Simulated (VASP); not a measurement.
# TaH4 (P4cc) in VASP: single point with PBE

Aim: the single point of TaH4 with PBE.

All numbers are computed with VASP 6.6.1; they aren't measurements. Logs are shortened: lines on timing, memory, paths and dates and some standing lists are left out, and cuts for length are marked.

## 1. The cell of the first run

The structure is tetragonal, space group P4cc (No. 103). Conventional cell: a = 4.229 Å, b = 4.229 Å, c = 4.420 Å, α = 90.00°, β = 90.00°, γ = 90.00°. Within 2.4 Å of Ta (site symmetry 4) lie 8 H at 1.81 to 1.94 Å and 2 Ta at 2.21 Å. Within 2.7 Å of H (site symmetry 1) lie 2 Ta at 1.81 to 1.94 Å and 11 H at 1.90 to 2.65 Å.

## 2. Single point, PBE

The input, POSCAR:

```
TaH4
1.0
    4.2287790000      0.0000000000      0.0000000000
    0.0000000000      4.2287790000      0.0000000000
    0.0000000000      0.0000000000      4.4202880000
Ta H
2 8
Direct
    0.0000000000      0.0000000000      0.2245000000
    0.0000000000      0.0000000000      0.7245000000
    0.1440000000      0.3280000000      0.0000000000
    0.6720000000      0.1440000000      0.0000000000
    0.8560000000      0.6720000000      0.0000000000
    0.3280000000      0.8560000000      0.0000000000
    0.8560000000      0.3280000000      0.5000000000
    0.3280000000      0.1440000000      0.5000000000
    0.1440000000      0.6720000000      0.5000000000
    0.6720000000      0.8560000000      0.5000000000
```

The input, INCAR.step1:

```
SYSTEM = TaH4
ALGO     = Normal         ! electronic algorithm
EDIFF    = 1E-6           ! SCF threshold, eV
ENCUT    = 400            ! plane-wave cutoff, eV
GGA      = PE             ! functional
GGA_COMPAT= .False.      
ISIF     = 2              ! what is computed and relaxed
ISMEAR   = -1             ! smearing method
LASPH    = .True.         ! aspherical terms in the spheres
LCHARG   = .True.         ! write CHGCAR
LMAXMIX  = 4              ! l up to which the mixer works
LORBIT   = 11             ! projections on sites
LREAL    = .False.        ! projectors in reciprocal space
LWAVE    = .False.        ! write WAVECAR
NBANDS   = 26             ! bands
NEDOS    = 2001           ! points of the DOS
NELM     = 120            ! most SCF steps
PREC     = Accurate       ! precision mode
SIGMA    = 0.1            ! smearing width, eV
```

The input, KPOINTS.step1:

```
k-points
0
Gamma
  8 8 8
  0 0 0
```

The input, INCAR.step2:

```
SYSTEM = TaH4
ALGO     = Normal         ! electronic algorithm
EDIFF    = 1E-6           ! SCF threshold, eV
ENCUT    = 400            ! plane-wave cutoff, eV
GGA      = PE             ! functional
GGA_COMPAT= .False.      
ICHARG   = 11             ! starting density
ISIF     = 2              ! what is computed and relaxed
ISMEAR   = -5             ! smearing method
LASPH    = .True.         ! aspherical terms in the spheres
LCHARG   = .False.        ! write CHGCAR
LMAXMIX  = 4              ! l up to which the mixer works
LORBIT   = 11             ! projections on sites
LREAL    = .False.        ! projectors in reciprocal space
LWAVE    = .False.        ! write WAVECAR
NBANDS   = 26             ! bands
NEDOS    = 2001           ! points of the DOS
NELM     = 120            ! most SCF steps
PREC     = Accurate       ! precision mode
SIGMA    = 0.1            ! smearing width, eV
```

The input, KPOINTS.step2:

```
k-points
0
Gamma
  12 12 12
  0 0 0
```

Potentials or basis: VASP PAW PBE potentials, release 64 (Ta_pv, H).

The run is started by

```console
$ cat potpaw_PBE.64/Ta_pv/POTCAR potpaw_PBE.64/H/POTCAR > POTCAR
$ cp INCAR.step1 INCAR
$ cp KPOINTS.step1 KPOINTS
$ mpirun -np 1 vasp_std > vasp.out
$ cp INCAR.step2 INCAR
$ cp KPOINTS.step2 KPOINTS
$ mpirun -np 1 vasp_std > vasp.out
```

OUTCAR:

```text
SYSTEM = TaH4
   EDIFF = 1E-6
   ENCUT = 400
   GGA = PE
   ICHARG = 11
   ISIF = 2
   ISMEAR = -5
   LASPH = .True.
   LORBIT = 11
   LREAL = .False.
   NELM = 120
   PREC = Accurate

 ion  position               nearest neighbor table
   1  0.000  0.000  0.224-   3 1.81   4 1.81   5 1.81   6 1.81   7 1.94   8 1.94   9 1.94  10 1.94
                             2 2.21   2 2.21
   2  0.000  0.000  0.724-   7 1.81   8 1.81   9 1.81  10 1.81   3 1.94   4 1.94   5 1.94   6 1.94
                             1 2.21   1 2.21
   3  0.144  0.328  0.000-   1 1.81   2 1.94
   4  0.672  0.144  0.000-   1 1.81   2 1.94
   5  0.856  0.672  0.000-   1 1.81   2 1.94
   6  0.328  0.856  0.000-   1 1.81   2 1.94
   7  0.856  0.328  0.500-   2 1.81   1 1.94
   8  0.328  0.144  0.500-   2 1.81   1 1.94
   9  0.144  0.672  0.500-   2 1.81   1 1.94
  10  0.672  0.856  0.500-   2 1.81   1 1.94

  LATTYP: Found a simple tetragonal cell.
 ALAT       =     4.2287790000
 C/A-ratio  =     1.0452870675

  Lattice vectors:

 A1 = (   4.2287790000,   0.0000000000,   0.0000000000)
 A2 = (   0.0000000000,   4.2287790000,   0.0000000000)
 A3 = (   0.0000000000,   0.0000000000,   4.4202880000)

Analysis of symmetry for initial positions (statically):
=====================================================================
 Subroutine PRICEL returns:
 Original cell was already a primitive cell.

 Routine SETGRP: Setting up the symmetry group for a
 simple tetragonal supercell.

 Subroutine GETGRP returns: Found  8 space group operations
 (whereof  4 operations were pure point group operations)
 out of a pool of 16 trial point group operations.

The static configuration has the point symmetry     .
 The point group associated with its full space group is C_4v.

Analysis of symmetry for dynamics (positions and initial velocities):
=====================================================================
 Subroutine PRICEL returns:
 Original cell was already a primitive cell.

 Routine SETGRP: Setting up the symmetry group for a
 simple tetragonal supercell.

 Subroutine GETGRP returns: Found  8 space group operations
 (whereof  4 operations were pure point group operations)
 out of a pool of 16 trial point group operations.

The dynamic configuration has the point symmetry C_4v.
 The point group associated with its full space group is C_4v.

[... 131 lines left out ...]
   ISMEAR =    -5;   SIGMA  =   0.10  broadening in eV -4-tet -1-fermi 0-gaus
   EFERMI_NEDOS =   21; number of points for ismear=-14 and -15
   IALGO  =     38    algorithm
   IMIX   =      4    mixing-type and parameters
     AMIX     =   0.40;   BMIX     =  1.00
     AMIX_MAG =   1.60;   BMIX_MAG =  1.00
  volume/ion in A,a.u.               =       7.90        53.34
  Fermi-wavevector in a.u.,A,eV,Ry     =   1.185282  2.239858 19.114739  1.404894
  Thomas-Fermi vector in A             =   2.321479
   LORBIT       =     11    0 simple, 1 ext, 2 COOP (PROOUT), +10 PAW based schemes
   GGA     = PE    functional components
   LHFCALC =     F    Hartree Fock is set to
   AEXX    =    0.0000 exact exchange contribution
   IVDW    =     0    specifies the selected vdW correction
   LEPSILON=     F    determine dielectric tensor
   LRPA    =     F    only Hartree local field effects (RPA)
 non-spin polarized calculation
 Fermi weights with tetrahedron method with Bloechl corrections
  energy-cutoff  :      400.00
  volume of cell :       79.05
 maximum number of plane-waves:      1476
 NGX is ok and might be reduce to    28

 number of electron      29.9999993 magnetization

 Free energy of the ion-electron system (eV)
  ---------------------------------------------------
  ext. energy  EPLUGINS =         0.00000000
  ---------------------------------------------------
  free energy    TOTEN  =       -44.48891078 eV

  energy without entropy =      -44.48891078  energy(sigma->0) =      -44.48891078

 E-fermi :   2.2943     XC(G=0):  -9.8141

 val. band max:        2.3038820637   @ k =   0.4167   0.1667   0.4167
 cond. band min:       2.2550628310   @ k =   0.3333   0.2500   0.5000
 fundamental gap:     -0.0488192327
 Fermi energy:         2.2943122165

 k-point     1 :       0.0000    0.0000    0.0000
  band No.  band energies     occupation
      1     -35.5467      2.00000
      2     -32.7910      2.00000
      3     -32.7910      2.00000
      4     -31.8462      2.00000
      5     -31.8462      2.00000
      6     -29.6258      2.00000
[... 685 lines left out ...]
     25       9.6176      0.00000
     26      10.1658      0.00000

 [... further k-points ...]
[... 5 lines left out ...]
  --------------------------------------------------------------------------------------
  -------------------------------------------------------------------------------------
  Total        6.4595044      6.4595044     41.9003215      0.0000000      0.0000000      0.0000000
  in kB      130.9270068    130.9270068    849.2731479      0.0000000      0.0000000      0.0000000
  external PRESSURE =     370.3757205 kB  Pullay stress =       0.0000000 kB

 VOLUME and BASIS-vectors are now :
 -----------------------------------------------------------------------------
  energy-cutoff  :      400.00
  volume of cell :       79.05
      direct lattice vectors                 reciprocal lattice vectors
     4.228779000  0.000000000  0.000000000     0.236474878  0.000000000  0.000000000
     0.000000000  4.228779000  0.000000000     0.000000000  0.236474878  0.000000000
     0.000000000  0.000000000  4.420288000     0.000000000  0.000000000  0.226229603

 POSITION                                       TOTAL-FORCE (eV/Angst)
 -----------------------------------------------------------------------------------
      0.00000      0.00000      0.99235         0.000000      0.000000      1.482165
      0.00000      0.00000      3.20250         0.000000      0.000000      1.482165
      0.60894      1.38704      0.00000         0.387567      0.156906     -0.370541
      2.84174      0.60894      0.00000        -0.156906      0.387567     -0.370541
      3.61983      2.84174      0.00000        -0.387567     -0.156906     -0.370541
      1.38704      3.61983      0.00000         0.156906     -0.387567     -0.370541
      3.61983      1.38704      2.21014        -0.387567      0.156906     -0.370541
      1.38704      0.60894      2.21014         0.156906      0.387567     -0.370541
      0.60894      2.84174      2.21014         0.387567     -0.156906     -0.370541
      2.84174      3.61983      2.21014        -0.156906     -0.387567     -0.370541
 -----------------------------------------------------------------------------------
    total drift:                               -0.000000     -0.000000      0.021223

  FREE ENERGIE OF THE ION-ELECTRON SYSTEM (eV)
  ---------------------------------------------------
  free  energy   TOTEN  =       -44.4889107846 eV

  energy  without entropy=      -44.4889107846  energy(sigma->0) =      -44.48891078

 total charge

# of ion       s       p       d       tot
------------------------------------------
    1        0.409   6.311   2.792   9.512
    2        0.409   6.311   2.792   9.512
    3        0.570   0.014   0.000   0.584
    4        0.570   0.014   0.000   0.584
    5        0.570   0.014   0.000   0.584
    6        0.570   0.014   0.000   0.584
    7        0.570   0.014   0.000   0.584
    8        0.570   0.014   0.000   0.584
    9        0.570   0.014   0.000   0.584
   10        0.570   0.014   0.000   0.584
--------------------------------------------------
tot          5.377  12.731   5.584  23.693
```

Wall time 3.1 min (1 thread of Intel Xeon 8481C, shared host); peak memory 0.32 GiB.

What came out:

| Item | Value |
| --- | --- |
| Valence electrons inside the program's atomic spheres | Ta 9.51; H 0.58 |

Caveat: spin-orbit coupling is left out, which moves the levels of the heavy elements.
